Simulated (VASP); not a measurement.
Write the native input for VASP 6.6.1 that does the following.

```
Task                   : single point
Functional             : PBEsol
Potentials or basis    : VASP PAW PBE potentials, release 64 (Ga_d, Sb)
Cutoff                 : 520 eV
k mesh                 : 3 × 3 × 3
Occupations            : gaussian, width 0.02 eV
Spin                   : no spin polarisation
Dipole correction      : no
Further INCAR settings : ALGO = Normal; EDIFF = 1e-07; NBANDS = 16
```

The structure of GaSb lies in POSCAR:

```
GaSb
1.0
   -0.0043400000      3.0685300000      3.0725500000
    3.0814400000      0.0152100000      3.0530000000
    3.0687600000      3.0363000000      0.0278900000
Ga Sb
1 1
Direct
    0.9957627189     -0.0006909618      0.9996181868
    0.2385500000      0.2593200000      0.2509600000
```

One way to write it, as run:

INCAR

```
SYSTEM = GaSb
PREC = Accurate ; ENCUT = 520
EDIFF = 1E-7 ; ISMEAR = 0
SIGMA = 0.02 ; LREAL = .FALSE.
LASPH = .TRUE. ; NELM = 60
ALGO = Normal ; ISIF = 2
LWAVE = .FALSE. ; LCHARG = .FALSE.
GGA = PS ; NBANDS = 16
```

KPOINTS

```
regular mesh
0
G
  3 3 3
  0 0 0
```

Potentials or basis: VASP PAW PBE potentials, release 64 (Ga_d, Sb).

Run with:

```sh
$ cat potpaw_PBE.64/Ga_d/POTCAR potpaw_PBE.64/Sb/POTCAR > POTCAR
$ mpirun -np 1 vasp_std > vasp.out
```

It gave:

```
Pressure               : 2.4 GPa
Largest force          : 0.262 eV/Å
Band gap on the k mesh : 0.03 eV, direct
```

Caveat: the k points lie up to 0.60 Å⁻¹ apart; the PAW data sets were made with another functional, which shifts forces and pressure a little; spin-orbit coupling is left out, which moves the levels of the heavy elements.

It took 29 s on 1 thread of Intel Xeon 6975P-C (shared host), peak memory 0.15 GiB.
